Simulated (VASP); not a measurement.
# AgI (F-43m) in VASP: elastic constants with PBE

Aim: the elastic constants of AgI with PBE.

Program: VASP 6.6.1. These are calculated values, not measurements. Logs are shortened: lines on timing, memory, paths and dates and some standing lists are left out, and cuts for length are marked.

## 1. The cell of the first run

Symmetry: F-43m, No. 216, cubic system. The conventional cell has a = 6.473 Å, b = 6.473 Å, c = 6.473 Å, α = 90.00°, β = 90.00°, γ = 90.00°. Ag (site symmetry -43m) has 4 I at 2.80 Å within 3.7 Å. I (site symmetry -43m) has 4 Ag at 2.80 Å within 3.7 Å.

## 2. Elastic constants, PBE

INCAR reads:

```
PREC = Accurate
ENCUT = 500
EDIFF = 1E-8
ISMEAR = 0
SIGMA = 0.01
LREAL = F
LASPH = T
NELM = 120
ALGO = Normal
ISIF = 3
LWAVE = F
LCHARG = F
GGA = PE
NBANDS = 16
IBRION = 6
NFREE = 2
POTIM = 0.015
NSW = 1
GGA_COMPAT = F
```

KPOINTS reads:

```
Automatic mesh
0
Gamma
  6 6 6
```

POSCAR reads:

```
AgI
1.0
    0.0000000000      3.2365000000      3.2365000000
    3.2365000000      0.0000000000      3.2365000000
    3.2365000000      3.2365000000      0.0000000000
Ag I
1 1
Direct
    0.0000000000      0.0000000000      0.0000000000
    0.2500000000      0.2500000000      0.2500000000
```

Potentials or basis: VASP PAW PBE potentials, release 64 (Ag, I).

Launch:

```sh
> cat potpaw_PBE.64/Ag/POTCAR potpaw_PBE.64/I/POTCAR > POTCAR
> mpirun -np 1 vasp_std > vasp.out
```

OUTCAR:

```text
PREC = Accurate
   ENCUT = 500
   EDIFF = 1E-8
   ISMEAR = 0
   LREAL = F
   LASPH = T
   NELM = 120
   ISIF = 3
   GGA = PE
   IBRION = 6
   NFREE = 2
   POTIM = 0.015
   NSW = 1

 ion  position               nearest neighbor table
   1  0.000  0.000  0.000-   2 2.80   2 2.80   2 2.80   2 2.80
   2  0.250  0.250  0.250-   1 2.80   1 2.80   1 2.80   1 2.80

  LATTYP: Found a face centered cubic cell.
 ALAT       =     6.4730000000

  Lattice vectors:

 A1 = (   0.0000000000,   3.2365000000,   3.2365000000)
 A2 = (   3.2365000000,   0.0000000000,   3.2365000000)
 A3 = (   3.2365000000,   3.2365000000,   0.0000000000)

Analysis of symmetry for initial positions (statically):
=====================================================================
 Subroutine PRICEL returns:
 Original cell was already a primitive cell.

 Routine SETGRP: Setting up the symmetry group for a
 face centered cubic supercell.

 Subroutine GETGRP returns: Found 24 space group operations
 (whereof 24 operations were pure point group operations)
 out of a pool of 48 trial point group operations.

The static configuration has the point symmetry T_d .

Analysis of symmetry for dynamics (positions and initial velocities):
=====================================================================
 Subroutine PRICEL returns:
 Original cell was already a primitive cell.

 Routine SETGRP: Setting up the symmetry group for a
 face centered cubic supercell.

 Subroutine GETGRP returns: Found 24 space group operations
 (whereof 24 operations were pure point group operations)
 out of a pool of 48 trial point group operations.

The dynamic configuration has the point symmetry T_d .

 Subroutine INISYM returns: Found 24 space group operations
 (whereof 24 operations are pure point group operations),
 and found     1 'primitive' translations

----------------------------------------------------------------------------------------

                                     Primitive cell

  volume of cell :      67.8042

  direct lattice vectors                    reciprocal lattice vectors
     0.000000000  3.236500000  3.236500000    -0.154487873  0.154487873  0.154487873
     3.236500000  0.000000000  3.236500000     0.154487873 -0.154487873  0.154487873
     3.236500000  3.236500000  0.000000000     0.154487873  0.154487873 -0.154487873

  length of vectors
     4.577102195  4.577102195  4.577102195     0.267580845  0.267580845  0.267580845

  position of ions in fractional coordinates (direct lattice)
     0.000000000  0.000000000  0.000000000
     0.250000000  0.250000000  0.250000000

  ion indices of the primitive-cell ions
   primitive index   ion index
                 1           1
                 2           2

----------------------------------------------------------------------------------------

 KPOINTS: Automatic mesh

Automatic generation of k-mesh.
 Grid dimensions read from file:
 generate k-points for:    6    6    6

 Generating k-lattice:

  Cartesian coordinates                     Fractional coordinates (reciprocal lattice)
    -0.025747979  0.025747979  0.025747979     0.166666667  0.000000000  0.000000000
     0.025747979 -0.025747979  0.025747979     0.000000000  0.166666667  0.000000000
     0.025747979  0.025747979 -0.025747979     0.000000000  0.000000000  0.166666667

  Length of vectors
[... 87 lines left out ...]

 number of electron      17.9999998 magnetization

 Free energy of the ion-electron system (eV)
  ---------------------------------------------------
  ext. energy  EPLUGINS =         0.00000000
  ---------------------------------------------------
  free energy    TOTEN  =        -4.76001563 eV

  energy without entropy =       -4.76001563  energy(sigma->0) =       -4.76001563

------------------------ aborting loop because EDIFF is reached ----------------------------------------

  FORCE on cell =-STRESS in cart. coord.  units (eV):
  Direction    XX          YY          ZZ          XY          YZ          ZX
  --------------------------------------------------------------------------------------
  -------------------------------------------------------------------------------------
  Total        0.9242192      0.9242192      0.9242192      0.0000000      0.0000000      0.0000000
  in kB       21.8387980     21.8387980     21.8387980      0.0000000      0.0000000      0.0000000
  external PRESSURE =      21.8387980 kB  Pullay stress =       0.0000000 kB
[... 89 lines left out ...]
  FREE ENERGIE OF THE ION-ELECTRON SYSTEM (eV)
  ---------------------------------------------------
  free  energy   TOTEN  =        -4.7442402305 eV

  energy  without entropy=       -4.7442402305  energy(sigma->0) =       -4.74424023

[... ionic steps 4 to 14 ...]

--------------------------------------- Ionic step       15  -------------------------------------------

 number of electron      17.9999999 magnetization

------------------------ aborting loop because EDIFF is reached ----------------------------------------
[... 67 lines left out ...]
--------------------------------------- Ionic step       17  -------------------------------------------

 number of electron      17.9999998 magnetization

 Free energy of the ion-electron system (eV)
  ---------------------------------------------------
  ext. energy  EPLUGINS =         0.00000000
  ---------------------------------------------------
  free energy    TOTEN  =        -4.75973106 eV

  energy without entropy =       -4.75973106  energy(sigma->0) =       -4.75973106

 E-fermi :   3.3703     XC(G=0):  -8.4747

 val. band max:        3.2554584398   @ k =   0.0000   0.0000   0.0000
 cond. band min:       4.5884877890   @ k =   0.0000   0.0000   0.0000
 fundamental gap:      1.3330293491
 Fermi energy:         3.3703344167

 k-point     1 :       0.0000    0.0000    0.0000
  band No.  band energies     occupation
      1      -9.6145      2.00000
      2      -1.0522      2.00000
      3      -1.0344      2.00000
      4      -1.0163      2.00000
      5       0.1283      2.00000
      6       0.1286      2.00000
[... 433 lines left out ...]
      3      -0.8079      2.00000
      4      -0.7648      2.00000
      5       0.1463      2.00000
      6       0.1644      2.00000
[... 8 lines left out ...]
     15      14.0682      0.00000
     16      14.1595      0.00000

 [... further k-points ...]
[... 5 lines left out ...]
  --------------------------------------------------------------------------------------
  -------------------------------------------------------------------------------------
  Total        0.9244982      0.9257813      0.9257813      0.0000000      0.0714941      0.0000000
  in kB       21.8453911     21.8757107     21.8757107      0.0000000      1.6893657      0.0000000
  external PRESSURE =      21.8656042 kB  Pullay stress =       0.0000000 kB
[... 17 lines left out ...]
  FREE ENERGIE OF THE ION-ELECTRON SYSTEM (eV)
  ---------------------------------------------------
  free  energy   TOTEN  =        -4.7597310606 eV

  energy  without entropy=       -4.7597310606  energy(sigma->0) =       -4.75973106

 INTERNAL STRAIN TENSORS FROM STRAINED CELLS
 ============================================

 INTERNAL STRAIN TENSOR FOR ION    1 for displacements in x,y,z  (eV/Angst):
          X           Y           Z          XY          YZ          ZX
  --------------------------------------------------------------------------------
  x     0.00000    -0.00000     0.00000    -0.00000     4.77154     0.00000
  y    -0.00000     0.00000     0.00000     0.00000     0.00000     4.77149
  z    -0.00000    -0.00000    -0.00000     4.77148     0.00000     0.00000

 INTERNAL STRAIN TENSORS FROM DISPLACED ATOMS
 ============================================

 INTERNAL STRAIN TENSOR FOR ION    1 for displacements in x,y,z  (eV/Angst):
          X           Y           Z          XY          YZ          ZX
  --------------------------------------------------------------------------------
  x    -0.00000    -0.00000    -0.00000     0.00000     4.76741     0.00000
  y    -0.00000    -0.00000    -0.00000     0.00000     0.00000     4.76741
  z    -0.00000    -0.00000    -0.00000     4.76741     0.00000     0.00000

 INTERNAL STRAIN TENSOR FOR ION    2 for displacements in x,y,z  (eV/Angst):
          X           Y           Z          XY          YZ          ZX
  --------------------------------------------------------------------------------
  x    -0.00000     0.00000     0.00000     0.00000    -4.76426     0.00000
  y     0.00000     0.00000     0.00000     0.00000     0.00000    -4.76426
  z     0.00000     0.00000    -0.00000    -4.76426     0.00000     0.00000

 Eigenvectors and eigenvalues of the dynamical matrix
 ----------------------------------------------------

   1 f  =    3.253418 THz    20.441826 2PiTHz  108.522333 cm-1    13.455048 meV
             X         Y         Z           dx          dy          dz
      0.000000  0.000000  0.000000     0.000000    0.734992    0.000000
      1.618250  1.618250  1.618250     0.000000   -0.678076    0.000000
[... 21 lines left out ...]
   6 f/i=    0.001073 THz     0.006743 2PiTHz    0.035795 cm-1     0.004438 meV
             X         Y         Z           dx          dy          dz
      0.000000  0.000000  0.000000     0.000000    0.000000   -0.678076
      1.618250  1.618250  1.618250     0.000000    0.000000   -0.734992

--------------------------------------------------------------------------------------------------------

 ELASTIC MODULI CONTR FROM IONIC RELAXATION (kBar)
 Direction    XX          YY          ZZ          XY          YZ          ZX
 --------------------------------------------------------------------------------
 XX          -0.0000     -0.0000     -0.0000      0.0000      0.0000      0.0000
 YY          -0.0000     -0.0000     -0.0000      0.0000      0.0000      0.0000
 ZZ          -0.0000     -0.0000     -0.0000     -0.0000      0.0000      0.0000
 XY           0.0000      0.0000     -0.0000   -212.5244      0.0000     -0.0000
 YZ           0.0000      0.0000      0.0000      0.0000   -212.5244     -0.0000
 ZX           0.0000      0.0000      0.0000     -0.0000     -0.0000   -212.5244
 --------------------------------------------------------------------------------

 TOTAL ELASTIC MODULI (kBar)
 Direction    XX          YY          ZZ          XY          YZ          ZX
 --------------------------------------------------------------------------------
 XX         376.6884    335.1823    335.1823      0.0000      0.0000      0.0000
 YY         335.1823    376.6884    335.1823      0.0000      0.0000      0.0000
 ZZ         335.1823    335.1823    376.6884      0.0000      0.0000      0.0000
 XY           0.0000      0.0000      0.0000     70.0544      0.0000     -0.0000
 YZ           0.0000      0.0000      0.0000      0.0000     70.0544     -0.0000
 ZX           0.0000      0.0000      0.0000     -0.0000     -0.0000     70.0544
 --------------------------------------------------------------------------------
```

Wall time 17 min (1 thread of Intel Xeon 8259CL, shared host); peak memory 0.3 GiB.

Results:

```
Elastic constants C11, C12, C44                         : 40, 36, 7 GPa
Voigt bulk modulus                                      : 37 GPa
Highest phonon frequency at Γ, LO-TO splitting left out : 109 cm⁻¹
```

Phonon frequencies in cm⁻¹ (negative: imaginary):
| q point | frequencies |
| --- | --- |
| (0.000, 0.000, 0.000) | 0 0 0 109 109 109 |

Elastic tensor in Voigt notation (GPa, in the Cartesian axes of the cell as first typed):
```
40 36 36  0  0  0
36 40 36  0  0  0
36 36 40  0  0  0
 0  0  0  7  0  0
 0  0  0  0  7  0
 0  0  0  0  0  7
```

Clamped-ion elastic tensor (GPa):
```
40 36 36  0  0  0
36 40 36  0  0  0
36 36 40  0  0  0
 0  0  0 28  0  0
 0  0  0  0 28  0
 0  0  0  0  0 28
```

Note on the elastic constants: the cell is under a pressure of 2.2 GPa, the mean of the first three numbers on the first "in kB" line of OUTCAR. By the convention of its IBRION = 6 tables, VASP leaves the pressure out of the nine constants of the upper-left block (C11, C12, …, C33). The slopes of stress against strain, which give the moduli and decide stability, include it. So 2.2 GPa was added to those nine, and the others, such as C44, are unchanged. That makes C11 40 GPa in place of 38, and the Voigt bulk modulus 37 GPa in place of 35. The table in the OUTCAR excerpt is as VASP printed it.

Caveat: the cell is under stress, which shifts elastic constants; spin-orbit coupling is left out, which moves the levels of the heavy elements.
